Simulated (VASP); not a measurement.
# NaAl15N16 (a cell with a defect) in VASP: further runs

The runs below take NaAl15N16 (a cell with a defect) through single point, with PBE.

Program: VASP 6.6.1. These are calculated values, not measurements. Logs are shortened: lines on timing, memory, paths and dates and some standing lists are left out, and cuts for length are marked.

## Step 1: The cell of the first run

The cell holds a defect, 32 atoms: a = 6.260 Å, b = 6.260 Å, c = 10.035 Å, α = 90.00°, β = 90.00°, γ = 120.00°.

## Step 2: Single point, PBE

INCAR reads:

```
SYSTEM = NaAl15N16
  PREC = Accurate
  ENCUT = 520
  EDIFF = 1E-6
  ISMEAR = 0
  SIGMA = 0.01
  LREAL = Auto
  LASPH = .TRUE.
  NELM = 120
  ALGO = Normal
  ISIF = 2
  LWAVE = .FALSE.
  LCHARG = .FALSE.
  GGA = PE
  NBANDS = 88
  NELECT = 134.0
  GGA_COMPAT = .FALSE.
```

KPOINTS reads:

```
Automatic mesh
0
Gamma
  1 1 1
  0.25 0.25 0.25
```

POSCAR reads:

```
NaAl15N16
1.0
    6.2595139092      0.0000000618      0.0000000000
   -3.1297570081      5.4208980298      0.0000000000
    0.0000000000      0.0000000000     10.0348065900
Al Na N
15 1 16
Direct
    0.3345062957      0.1660366877      0.2514192245
    0.3346507882      0.1658485492      0.7498114136
    0.1676298022      0.3327858244      0.9915040231
    0.3340213442      0.6653212203      0.2510473393
    0.1756255290      0.8378161701      0.4930196169
    0.3342867266      0.6662028425      0.7504993344
    0.1670436688      0.8329521230      1.0000764166
    0.8350502025      0.1663692438      0.2509679371
    0.6625787734      0.3247084510      0.4930126077
    0.8343186776      0.1661294204      0.7504956579
    0.6675169389      0.3334356225      1.0000219558
    0.8345635890      0.6659523857      0.2506491336
    0.6634731546      0.8364529782      0.4932452513
    0.8344060064      0.6661049238      0.7448909685
    0.6675129207      0.8328823399      0.9997605690
    0.1648548178      0.3345459620      0.5088579383
    0.3439255792      0.1564336158      0.4319207749
    0.1693726682      0.3310886943      0.1830017013
    0.3363807399      0.1639484969      0.9409371727
    0.1689018722      0.3316158346      0.7220163379
    0.3471485075      0.6946546124      0.4309728880
    0.1654613314      0.8295388792      0.1860134951
    0.3361214155      0.6742419380      0.9414746027
    0.1695712174      0.8317535870      0.6884645422
    0.8050692181      0.1526675452      0.4308099664
    0.6708715300      0.3350286748      0.1859635797
    0.8262288053      0.1643509365      0.9414815390
    0.6686966695      0.3307113206      0.6885041990
    0.8330915699      0.6671115746      0.4391151392
    0.6705846834      0.8298251208      0.1857799367
    0.8329550270      0.6674146901      0.9360175802
    0.6683428833      0.8318853351      0.6899605634
```

Potentials or basis: VASP PAW PBE potentials, release 64 (Al, Na_pv, N).

Started as:

```bash
$ cat potpaw_PBE.64/Al/POTCAR potpaw_PBE.64/Na_pv/POTCAR potpaw_PBE.64/N/POTCAR > POTCAR
$ mpirun -np 1 vasp_std > vasp.out
```

OUTCAR:

```text
SYSTEM = NaAl15N16
   PREC = Accurate
   ENCUT = 520
   EDIFF = 1E-6
   ISMEAR = 0
   LREAL = Auto
   LASPH = .TRUE.
   NELM = 120
   ISIF = 2
   GGA = PE
   NELECT = 134.0

 ion  position               nearest neighbor table
   1  0.335  0.166  0.251-  17 1.81  18 1.92  26 1.94  22 1.94   9 3.01   5 3.01   7 3.10  11 3.10
                             4 3.13   8 3.13  12 3.13  12 3.13   8 3.13   4 3.13   3 3.17
   2  0.335  0.166  0.750-  20 1.82  28 1.91  24 1.91  19 1.92   3 3.03  16 3.04  11 3.09   7 3.09
                             6 3.13  10 3.13  14 3.13  14 3.13   9 3.13   5 3.13  10 3.13   6 3.13
   3  0.168  0.333  0.992-  19 1.90  27 1.92  23 1.92  18 1.92  10 3.02   6 3.02   2 3.03   7 3.13
                            11 3.13  15 3.13  15 3.13  11 3.13   7 3.13   8 3.17   4 3.17   1 3.17
   4  0.334  0.665  0.251-  21 1.81  22 1.92  18 1.94  30 1.94  13 3.02   5 3.02  15 3.10   7 3.10
                             8 3.12   1 3.13  12 3.13  12 3.13   1 3.13   8 3.14   3 3.17
   5  0.176  0.838  0.493-  21 1.82  17 1.83  29 1.93  24 1.96   1 3.01   4 3.02   9 3.05  12 3.06
                            13 3.06   2 3.13  14 3.13   6 3.14  13 3.20   9 3.21
   6  0.334  0.666  0.750-  20 1.84  24 1.90  32 1.91  23 1.92  16 3.02   3 3.02  15 3.09   7 3.09
                             2 3.13  14 3.13  10 3.13  10 3.13  14 3.13   2 3.13  13 3.14   5 3.14
   7  0.167  0.833  0.000-  22 1.87  23 1.87  19 1.89  31 1.92   6 3.09   2 3.09  12 3.09   1 3.10
                             4 3.10  15 3.13  11 3.13   3 3.13  14 3.13  11 3.13  15 3.13   3 3.13
   8  0.835  0.166  0.251-  25 1.81  26 1.92  18 1.94  30 1.94  13 3.02   9 3.02  15 3.10  11 3.10
                             4 3.12   1 3.13  12 3.13  12 3.13   1 3.13   4 3.14   3 3.17
   9  0.663  0.325  0.493-  25 1.82  17 1.83  29 1.93  28 1.96   1 3.01   8 3.02   5 3.05  12 3.06
                            13 3.06   2 3.13  14 3.13  10 3.14  13 3.20   5 3.21
  10  0.834  0.166  0.750-  20 1.84  28 1.90  32 1.91  27 1.92  16 3.02   3 3.02  15 3.09  11 3.09
                             2 3.13   6 3.13  14 3.13   6 3.13  14 3.13   2 3.13  13 3.14   9 3.14
  11  0.668  0.333  0.000-  26 1.87  27 1.87  19 1.89  31 1.92  10 3.09   2 3.09  12 3.09   1 3.10
                             8 3.10  15 3.13   7 3.13   3 3.13  14 3.13   7 3.13  15 3.13   3 3.13
  12  0.835  0.666  0.251-  29 1.89  30 1.89  22 1.91  26 1.91   5 3.06   9 3.06  13 3.06   7 3.09
                            11 3.09  15 3.10   4 3.13   8 3.13   1 3.13   1 3.13   8 3.13   4 3.13
  13  0.663  0.836  0.493-  21 1.83  25 1.83  29 1.92  32 1.97   4 3.02   8 3.02   5 3.06  12 3.06
                             9 3.06  14 3.13   6 3.14  10 3.14   9 3.20   5 3.20
  14  0.834  0.666  0.745-  32 1.88  24 1.90  28 1.90  31 1.92   6 3.13  10 3.13   2 3.13   2 3.13
                            13 3.13  10 3.13   6 3.13  11 3.13   7 3.13   5 3.13  15 3.13   9 3.13
  15  0.668  0.833  1.000-  30 1.87  23 1.89  27 1.89  31 1.90   6 3.09  10 3.09  12 3.10   8 3.10
                             4 3.10  11 3.13   7 3.13   3 3.13   3 3.13  14 3.13   7 3.13  11 3.13
  16  0.165  0.335  0.509-  17 2.08  25 2.10  21 2.10  20 2.14  10 3.02   6 3.02   2 3.04
  17  0.344  0.156  0.432-   1 1.81   5 1.83   9 1.83  16 2.08
  18  0.169  0.331  0.183-   1 1.92   3 1.92   4 1.94   8 1.94
  19  0.336  0.164  0.941-   7 1.89  11 1.89   3 1.90   2 1.92
  20  0.169  0.332  0.722-   2 1.82  10 1.84   6 1.84  16 2.14
  21  0.347  0.695  0.431-   4 1.81   5 1.82  13 1.83  16 2.10
  22  0.165  0.830  0.186-   7 1.87  12 1.91   4 1.92   1 1.94
[... 8 lines left out ...]
  31  0.833  0.667  0.936-  15 1.90  14 1.92  11 1.92   7 1.92
  32  0.668  0.832  0.690-  14 1.88   6 1.91  10 1.91  13 1.97

  LATTYP: Found a hexagonal cell.
 ALAT       =     6.2595139092
 C/A-ratio  =     1.6031287310

  Lattice vectors:

 A1 = (   6.2595139092,   0.0000000618,   0.0000000000)
 A2 = (  -3.1297570081,   5.4208980298,   0.0000000000)
 A3 = (   0.0000000000,   0.0000000000,  10.0348065900)

Analysis of symmetry for initial positions (statically):
=====================================================================
 Subroutine PRICEL returns:
 Original cell was already a primitive cell.

 Routine SETGRP: Setting up the symmetry group for a
 hexagonal supercell.

 Subroutine GETGRP returns: Found  1 space group operations
 (whereof  1 operations were pure point group operations)
 out of a pool of 24 trial point group operations.

The static configuration has the point symmetry C_1 .

Analysis of symmetry for dynamics (positions and initial velocities):
=====================================================================
 Subroutine PRICEL returns:
 Original cell was already a primitive cell.

 Routine SETGRP: Setting up the symmetry group for a
 hexagonal supercell.

 Subroutine GETGRP returns: Found  1 space group operations
 (whereof  1 operations were pure point group operations)
 out of a pool of 24 trial point group operations.

The dynamic configuration has the point symmetry C_1 .

 Subroutine INISYM returns: Found  1 space group operations
 (whereof  1 operations are pure point group operations),
 and found     1 'primitive' translations
[... 98 lines left out ...]

  Length of vectors
     0.184471279  0.184471279  0.099653141

  Shift w.r.t. Gamma in fractional coordinates (k-lattice)
     0.250000000  0.250000000  0.250000000

 Subroutine IBZKPT returns following result:
 ===========================================

 Found      6 irreducible k-points:

 Following reciprocal coordinates:
            Coordinates               Weight
  0.250000  0.250000  0.250000      2.000000
 -0.250000  0.500000  0.250000      2.000000
  0.500000  0.250000  0.250000      2.000000
 -0.250000 -0.250000  0.250000      2.000000
  0.250000  0.500000  0.250000      2.000000
  0.500000 -0.250000  0.250000      2.000000
   k-points           NKPTS =      6   k-points in BZ     NKDIM =      6   number of bands    NBANDS=     88
   number of dos      NEDOS =    301   number of ions     NIONS =     32
   total plane-waves  NPLWV = 184320
   dimension x,y,z NGX =    48 NGY =   48 NGZ =   80
   dimension x,y,z NGXF=    96 NGYF=   96 NGZF=  160
   ions per type =              15   1  16
   NGX,Y,Z   is equivalent  to a cutoff of  12.75, 12.75, 13.25 a.u.
   NGXF,Y,Z  is equivalent  to a cutoff of  25.50, 25.50, 26.51 a.u.
 SYSTEM =  NaAl15N16
   PREC   = accura    normal or accurate (medium, high low for compatibility)
   ISTART =      0    job   : 0-new  1-cont  2-samecut
   ICHARG =      2    charge: 1-file 2-atom 10-const
   ISPIN  =      1    spin polarized calculation?
   LNONCOLLINEAR =      F non collinear calculations
   LSORBIT =      F    spin-orbit coupling
   LASPH  =      T    aspherical Exc in radial PAW
   ENCUT  =  520.0 eV  38.22 Ry    6.18 a.u.  11.64 11.64 18.66*2*pi/ulx,y,z
   NELM   =    120;   NELMIN=  2; NELMDL= -5     # of ELM steps
   EDIFF  = 0.1E-05   stopping-criterion for ELM
   LREAL  =      T    real-space projection
   EDIFFG = 0.1E-04   stopping-criterion for IOM
   NSW    =      0    number of steps for IOM
   IBRION =     -1    ionic relax: 0-MD 1-quasi-New 2-CG
   NFREE  =      0    steps in history (QN), initial steepest desc. (CG)
   ISIF   =      2    stress and relaxation
   ISYM   =      2    0-nonsym 1-usesym 2-fastsym
   POTIM  = 0.5000    time-step for ionic-motion
   TEBEG  =    0.0;   TEEND  =   0.0 temperature during run
   PSTRESS=    0.0 pullay stress
   NELECT =     134.0000    total number of electrons
   NUPDOWN=      -1.0000    fix difference up-down
   EMIN   =  10.00;   EMAX   =-10.00  energy-range for DOS
   EFERMI =   0.00;   METHOD = LEGACY
   ISMEAR =     0;   SIGMA  =   0.01  broadening in eV -4-tet -1-fermi 0-gaus
   EFERMI_NEDOS =   21; number of points for ismear=-14 and -15
   IALGO  =     38    algorithm
   IMIX   =      4    mixing-type and parameters
     AMIX     =   0.40;   BMIX     =  1.00
     AMIX_MAG =   1.60;   BMIX_MAG =  1.00
  volume/ion in A,a.u.               =      10.64        71.81
  Fermi-wavevector in a.u.,A,eV,Ry     =   1.199691  2.267088 19.582308  1.439259
  Thomas-Fermi vector in A             =   2.335547
   LORBIT       =      0    0 simple, 1 ext, 2 COOP (PROOUT), +10 PAW based schemes
   GGA     = PE    functional components
   LHFCALC =     F    Hartree Fock is set to
   AEXX    =    0.0000 exact exchange contribution
   IVDW    =     0    specifies the selected vdW correction
   LEPSILON=     F    determine dielectric tensor
   LRPA    =     F    only Hartree local field effects (RPA)
 non-spin polarized calculation
 Gauss-broadening in eV      SIGMA  =   0.01
  energy-cutoff  :      520.00
  volume of cell :      340.50
 maximum number of plane-waves:      9148
 NGX is ok and might be reduce to    48

 number of electron     134.0000005 magnetization

 Free energy of the ion-electron system (eV)
  ---------------------------------------------------
  ext. energy  EPLUGINS =         0.00000000
  ---------------------------------------------------
  free energy    TOTEN  =      -218.43243030 eV

  energy without entropy =     -218.43243030  energy(sigma->0) =     -218.43243030

 E-fermi :   6.9567     XC(G=0): -10.8764

 val. band max:        6.8995256880   @ k =   0.2500   0.5000   0.2500
 cond. band min:      11.0673660317   @ k =   0.2500   0.5000   0.2500
 fundamental gap:      4.1678403437
 Fermi energy:         6.9566921629

 k-point     1 :       0.2500    0.2500    0.2500
  band No.  band energies     occupation
      1     -13.9551      2.00000
      2     -13.9515      2.00000
      3     -13.9507      2.00000
      4      -9.0521      2.00000
      5      -8.4721      2.00000
      6      -8.4194      2.00000
[... 481 lines left out ...]
     78      12.7370      0.00000
     79      12.9524      0.00000
 [bands above 79 left out]

------------------------ aborting loop because EDIFF is reached ----------------------------------------

  FORCE on cell =-STRESS in cart. coord.  units (eV):
  Direction    XX          YY          ZZ          XY          YZ          ZX
  --------------------------------------------------------------------------------------
  -------------------------------------------------------------------------------------
  Total       27.5133200     25.3916465     34.6516383     -1.8058624     -0.0502606      0.0859140
  in kB      129.4591425    119.4759769    163.0472579     -8.4971715     -0.2364924      0.4042535
  external PRESSURE =     137.3274591 kB  Pullay stress =       0.0000000 kB

 VOLUME and BASIS-vectors are now :
 -----------------------------------------------------------------------------
  energy-cutoff  :      520.00
  volume of cell :      340.50
      direct lattice vectors                 reciprocal lattice vectors
     6.259513909  0.000000062  0.000000000     0.159756813  0.092235641  0.000000000
    -3.129757008  5.420898030  0.000000000    -0.000000002  0.184471279  0.000000000
     0.000000000  0.000000000 10.034806590     0.000000000  0.000000000  0.099653141

 POSITION                                       TOTAL-FORCE (eV/Angst)
 -----------------------------------------------------------------------------------
      1.57419      0.90007      2.52294         0.077441     -0.048380      0.036034
      1.57569      0.89905      7.52421         0.149471     -0.089962      0.004418
      0.00774      1.80400      9.94955        -0.118954      0.072029     -0.004512
      0.00852      3.60664      2.51921         0.140137     -0.050718      0.015131
     -1.52283      4.54172      4.94736        -0.110758      0.123768     -0.010146
      0.00742      3.61142      7.53112         0.108215     -0.104311      0.003025
[... 24 lines left out ...]
      3.12505      3.61799      9.39276         0.168721     -0.090419      0.003432
      1.57990      4.50957      6.92362        -0.179800      0.116311     -0.154979
 -----------------------------------------------------------------------------------
    total drift:                                0.014525     -0.005092      0.014386

  FREE ENERGIE OF THE ION-ELECTRON SYSTEM (eV)
  ---------------------------------------------------
  free  energy   TOTEN  =      -218.4324303014 eV

  energy  without entropy=     -218.4324303014  energy(sigma->0) =     -218.43243030
```

Wall time 8.5 min (1 thread of Intel Xeon (Emerald Rapids), shared host); peak memory 0.48 GiB.

Results:

| Item | Value |
| --- | --- |
| Free energy | -218.4324 eV |
| Largest force | 0.315 eV/Å |

Forces in eV/Å, atoms in the order of the input:
```
Al   0.077 -0.048  0.036
Al   0.149 -0.090  0.004
Al  -0.119  0.072 -0.005
Al   0.140 -0.051  0.015
Al  -0.111  0.124 -0.010
Al   0.108 -0.104  0.003
Al  -0.125  0.078  0.005
Al   0.112 -0.096  0.011
Al  -0.170  0.028 -0.008
Al   0.141 -0.050  0.007
Al  -0.136  0.063  0.009
Al   0.080 -0.051  0.021
Al  -0.104  0.061  0.036
Al   0.148 -0.097  0.000
Al  -0.103  0.061  0.035
Na  -0.077  0.056  0.012
N    0.271 -0.158 -0.029
N   -0.196  0.110 -0.009
N    0.216 -0.118  0.051
N   -0.245  0.138  0.018
N    0.094 -0.130 -0.029
N   -0.163  0.104 -0.011
N    0.188 -0.107 -0.045
N   -0.179  0.097  0.065
N    0.163 -0.012 -0.018
N   -0.165  0.090 -0.009
N    0.188 -0.117 -0.046
N   -0.176  0.120  0.059
N    0.144 -0.078  0.007
N   -0.142  0.080 -0.026
N    0.169 -0.090  0.003
N   -0.180  0.116 -0.155
```

Levels at points of the mesh, in eV from the Fermi level:
| k point | band 65 | band 66 | band 67 | band 68 | band 69 | band 70 |
| --- | --- | --- | --- | --- | --- | --- |
| (0.25, 0.25, 0.25) | -1.14 | -0.46 | -0.08 | 4.16 | 4.60 | 4.76 |

Caveat: the k points lie up to 0.58 Å⁻¹ apart; the cell carries a net charge on a neutralising background, which shifts energy and pressure; the cell is charged against a uniform background, so pressure and absolute levels hang on convention.

## Step 3: Single point, PBE

INCAR reads:

```
PREC = Accurate ; ENCUT = 520
EDIFF = 1E-6 ; ISMEAR = -1
SIGMA = 0.01 ; LREAL = Auto
LASPH = T ; NELM = 120
ALGO = Normal ; ISIF = 2
LWAVE = F ; LCHARG = T
GGA = PE ; LELF = T
LVHAR = T ; NELECT = 134.0
NBANDS = 88 ; GGA_COMPAT = F
```

KPOINTS is that of step 2.

Changes to POSCAR since step 2:

```diff
@@ -2,5 +2,5 @@
 1.0
-    6.2595139092      0.0000000618      0.0000000000
-   -3.1297570081      5.4208980298      0.0000000000
-    0.0000000000      0.0000000000     10.0348065900
+    6.2595139128      0.0000000578      0.0000000000
+   -3.1297570064      5.4208980350      0.0000000000
+    0.0000000000      0.0000000000     10.0348065929
 Al Na N
```

Potentials or basis: VASP PAW PBE potentials, release 64 (Al, Na_pv, N).

Started as:

```bash
$ cat potpaw_PBE.64/Al/POTCAR potpaw_PBE.64/Na_pv/POTCAR potpaw_PBE.64/N/POTCAR > POTCAR
$ mpirun -np 1 vasp_std > vasp.out
```

Run time: 8.6 min. Hardware: 1 thread of Intel Xeon 8481C, shared host; peak memory 0.48 GiB.

It converged, with:

```
Free energy   : -218.4324 eV
Largest force : 0.315 eV/Å
```

Forces in eV/Å, atoms in the order of the input:
```
Al   0.077 -0.048  0.036
Al   0.149 -0.090  0.004
Al  -0.119  0.072 -0.005
Al   0.140 -0.051  0.015
Al  -0.111  0.124 -0.010
Al   0.108 -0.104  0.003
Al  -0.125  0.078  0.005
Al   0.112 -0.096  0.011
Al  -0.170  0.028 -0.008
Al   0.141 -0.050  0.007
Al  -0.136  0.063  0.009
Al   0.080 -0.051  0.021
Al  -0.104  0.061  0.036
Al   0.148 -0.097  0.000
Al  -0.103  0.061  0.035
Na  -0.077  0.056  0.012
N    0.271 -0.158 -0.029
N   -0.196  0.110 -0.009
N    0.216 -0.118  0.051
N   -0.245  0.138  0.018
N    0.094 -0.130 -0.029
N   -0.163  0.104 -0.011
N    0.188 -0.107 -0.045
N   -0.179  0.097  0.065
N    0.163 -0.012 -0.018
N   -0.165  0.090 -0.009
N    0.188 -0.117 -0.046
N   -0.176  0.120  0.059
N    0.144 -0.078  0.007
N   -0.142  0.080 -0.026
N    0.169 -0.090  0.003
N   -0.180  0.116 -0.155
```

Levels at points of the mesh, in eV from the Fermi level:
| k point | band 64 | band 65 | band 66 | band 67 | band 68 | band 69 | band 70 | band 71 |
| --- | --- | --- | --- | --- | --- | --- | --- | --- |
| (0.25, 0.25, 0.25) | -1.73 | -1.33 | -0.66 | -0.27 | 3.96 | 4.41 | 4.56 | 4.63 |

Caveat: the k points lie up to 0.58 Å⁻¹ apart; the cell carries a net charge on a neutralising background, which shifts energy and pressure; the cell is charged against a uniform background, so pressure and absolute levels hang on convention.
